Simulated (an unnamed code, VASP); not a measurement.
# Two plane-wave programs on Sn

File INCAR:

```
ALGO = Normal ; EDIFF = 1E-7
ENCUT = 520 ; GGA = CA
ISIF = 2 ; ISMEAR = 0
LASPH = T ; LCHARG = F
LREAL = F ; LWAVE = F
NBANDS = 21 ; NELM = 80
PREC = Accurate ; SIGMA = 0.1
```

The input KPOINTS:

```
k-points
0
Gamma
  9 9 9
```

File POSCAR:

```
Sn
1.0
    0.0000000000      3.2380799619      3.2380799619
    3.2380799619      0.0000000000      3.2380799619
    3.2380799619      3.2380799619      0.0000000000
Sn
2
Direct
    0.5000000000      0.5000000000      0.5000000000
    0.7500000000      0.7500000000      0.7500000000
```

Input for the unnamed code:

```yaml
crystal:
  lattice:
    - [0.0, 3.2380799619, 3.2380799619]
    - [3.2380799619, 0.0, 3.2380799619]
    - [3.2380799619, 3.2380799619, 0.0]
  atoms:
    - { symbol: Sn, position: [0.5, 0.5, 0.5] }
    - { symbol: Sn, position: [0.75, 0.75, 0.75] }
hamiltonian:
  xc: lda
  pseudopotentials:
    kind: paw
    paw:
      Sn: "pseudopotentials/Sn.paw"
basis:
  ecutwfc: 420
  fft_grid_basis: typed
kpoints:
  mp_grid: { grid: [9, 9, 9], shift: [0, 0, 0] }
magnetization:
  spin_polarized: false
scf:
  occupations: { method: gaussian, width: 0.1 }
  lower_state_search: "off"
output:
  stress: true
```

Alike in both runs: task single point; functional LDA; k mesh 9 × 9 × 9; occupations gaussian, width 0.1 eV; no spin polarisation.

|  | VASP | unnamed code |
| --- | --- | --- |
| version | VASP 6.6.1 | unnamed code |
| potentials or method | VASP PAW LDA potentials, release 64 (Sn_d), cutoff 520 eV | plane waves (420 eV) with PAW, scalar-relativistic |
| valence electrons in the cell | 28 | 28 |

The unnamed code gave:

* pressure (GPa): 0.0

Q: What did VASP give for the same quantities?

A: Pressure (GPa): -0.1.

LDA's correlation is that of Perdew and Zunger in VASP and of Perdew and Wang (1992) in the unnamed code.

Run times:

|  | unnamed code | VASP |
| --- | --- | --- |
| wall time | 0.65 s | not given |
| run on | 2 threads | 1 core |
| processor | Intel Xeon 6975P-C (Granite Rapids) | Intel Xeon Platinum 8488C (Sapphire Rapids) |
| launch command | `dft run input.yaml --threads 2 --pin off --max-ram 5120MiB --backend cpu --events-out ev --progress --plain --runs-dir out` | `mpirun -np 1 vasp_std > vasp.out` |

Each time is that of a single run on a shared host, so it is rough. A time includes anything else that the run computed. The unnamed code was a development build. These times show the scale of the cost.
